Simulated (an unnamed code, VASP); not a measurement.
**Two plane-wave programs on CuSi16**

```xyz
17
Lattice="0.0000 5.4300 5.4300 5.4300 0.0000 5.4300 5.4300 5.4300 0.0000" Properties=species:S:1:pos:R:3 pbc="T T T"
Si    0.0017    0.0025    0.0016
Si    1.3563    1.3608    1.3561
Si    2.7135    2.7155    0.0005
Si    4.0754    4.0707    1.3490
Si    2.7114    0.0036    2.7113
Si    4.0716    1.3481    4.0719
Si    5.4529    2.6909    2.6922
Si    6.7956    4.0726    4.0700
Si    0.0007    2.7154    2.7134
Si    1.3490    4.0705    4.0755
Si    2.7004    5.4446    2.7004
Si    4.0736    6.7971    4.0735
Si    2.6918    2.6905    5.4534
Si    4.0699    4.0724    6.7956
Si    5.4489    5.4490    5.4490
Si    6.7904    6.7775    6.7910
Cu    4.0769    4.0584    4.0778
```

Alike in both runs: functional PBE; dispersion D3(BJ); k mesh 2 × 2 × 2; occupations gaussian, width 0.05 eV; collinear spin.

The unnamed code relaxed the structure, and its values are those at the end. VASP's run is a single point on that final structure, the one shown.

|  | VASP | unnamed code |
| --- | --- | --- |
| version | VASP 6.6.1 | unnamed code |
| potentials or method | VASP PAW PBE potentials, release 64 (Si, Cu) | scalar-relativistic, plane waves, PAW |
| plane-wave cutoff (eV) | 520 | 420 |
| valence electrons in the cell | 75 | 83 |

```csv
,VASP,unnamed code,unnamed code less VASP
rms of the force components (eV/Å),0.006,0.002,-0.0040
net moment per atom (μB),0.00,0.00,-0.001
```

VASP's potentials hold 75 valence electrons a cell and the unnamed code's 83, so a difference there can come from the potentials and not from the codes. The unnamed code's warnings: seeded moment not kept.

The k mesh is coarse, so the values compare programs but aren't converged.

Run times:

|  | unnamed code | VASP |
| --- | --- | --- |
| wall time | 46 s | not given |
| run on | 2 threads | 1 core |
| processor | Arm Neoverse V1 | Intel Xeon 6975P-C (Granite Rapids) |
| launch command | `dft run input.yaml --threads 2 --pin off --max-ram 5120MiB --backend cpu --events-out ev --progress --plain --runs-dir out` | `mpirun -np 1 vasp_std > vasp.out` |

Each time is that of a single run on a host shared with other jobs, which can slow it. The unnamed code's time covers its whole relaxation, of 4 steps. The unnamed code was a development build.
